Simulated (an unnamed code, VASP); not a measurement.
**Mo in VASP and in the unnamed code**

```
Mo
1.0
    -1.55547    1.55547    1.55547
     1.55547   -1.55547    1.55547
     1.55547    1.55547   -1.55547
Mo
1
Cartesian
  0.0000 0.0000 0.0000
```

Alike in both runs: functional LDA; k mesh 16 × 16 × 16; occupations gaussian, width 0.1 eV; no spin polarisation.

The unnamed code relaxed the structure, and its values are those at the end. VASP's run is a single point on that final structure, the one shown.

```csv
,VASP,unnamed code
version,VASP 6.6.1,unnamed code
potentials or method,"VASP PAW LDA potentials, release 64 (Mo_sv), cutoff 520 eV","scalar-relativistic, plane waves, PAW"
valence electrons in the cell,14,14
```

The unnamed code gave:

| Property | Result |
| --- | --- |
| gap on the k mesh at the Fermi level (eV) | none |
| pressure (GPa) | 0.0 |

Q: Estimate VASP's values.

A: gap on the k mesh at the Fermi level (eV): none; pressure (GPa): 1.2.

LDA's correlation is that of Perdew and Zunger in VASP and of Perdew and Wang (1992) in the unnamed code. A gap of «none» marks a metal or a gap that the smearing closes.

How long it took:

|  | VASP | unnamed code |
| --- | --- | --- |
| wall time | not given | 2.3 s |
| run on | 1 core | 4 threads |
| processor | AMD EPYC 7R13 | AMD EPYC 7R43 (Zen 3) |
| launch command | `mpirun -np 1 vasp_std > vasp.out` | `dft run input.yaml --threads 4 --pin off --max-ram 10240MiB --backend cpu --events-out ev --progress --plain --runs-dir out` |

Each run was timed once on a host shared with other jobs, which can slow it. The unnamed code's time covers its whole relaxation, of 4 steps. The unnamed code was a development build. These times show the scale of the cost.
